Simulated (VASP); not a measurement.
# SiC: single point with PBE

Crystal: SiC.

```
Si C
1.0
     0.00000    2.17805    2.17805
     2.17805    0.00000    2.17805
     2.17805    2.17805    0.00000
Si C
1 1
Direct
  0.00000 0.00000 0.00000
  0.25000 0.25000 0.25000
```

- Program: VASP 6.6.1
- Task: single point
- Functional: PBE
- Potentials or basis: VASP PAW PBE potentials, release 64 (Si, C)
- Cutoff: 600 eV
- k mesh: 6 × 6 × 6
- Occupations: gaussian, width 0.01 eV
- Spin: no spin polarisation
- Dipole correction: no
- Further INCAR settings: ALGO = Normal; EDIFF = 1e-06; NBANDS = 11

The pressure is 3.4 GPa. The band gap on the k mesh is 1.35 eV, indirect (least direct gap 4.54 eV).

Levels at points of the mesh, in eV from the valence-band top:
| k point | band 1 | band 2 | band 3 | band 4 | band 5 | band 6 | band 7 | band 8 |
| --- | --- | --- | --- | --- | --- | --- | --- | --- |
| (0.00, 0.00, 0.00) | -15.42 | 0.00 | 0.00 | 0.00 | 6.25 | 7.31 | 7.31 | 7.31 |
| (0.50, 0.00, 0.00) | -11.84 | -8.55 | -1.05 | -1.05 | 5.44 | 7.23 | 7.23 | 10.06 |
| (0.50, 0.50, 0.00) | -10.39 | -7.80 | -3.19 | -3.19 | 1.35 | 4.32 | 14.05 | 14.05 |

Wall time 6.4 s on 1 thread of Intel(R) Xeon(R) Platinum 8259CL CPU @ 2.50GHz (Skylake/Cascade Lake), with other jobs on the host, peak memory 0.14 GiB.

A k mesh can miss the band edges. Expect the measured gap to be larger: semilocal functionals such as PBE lack the derivative discontinuity.
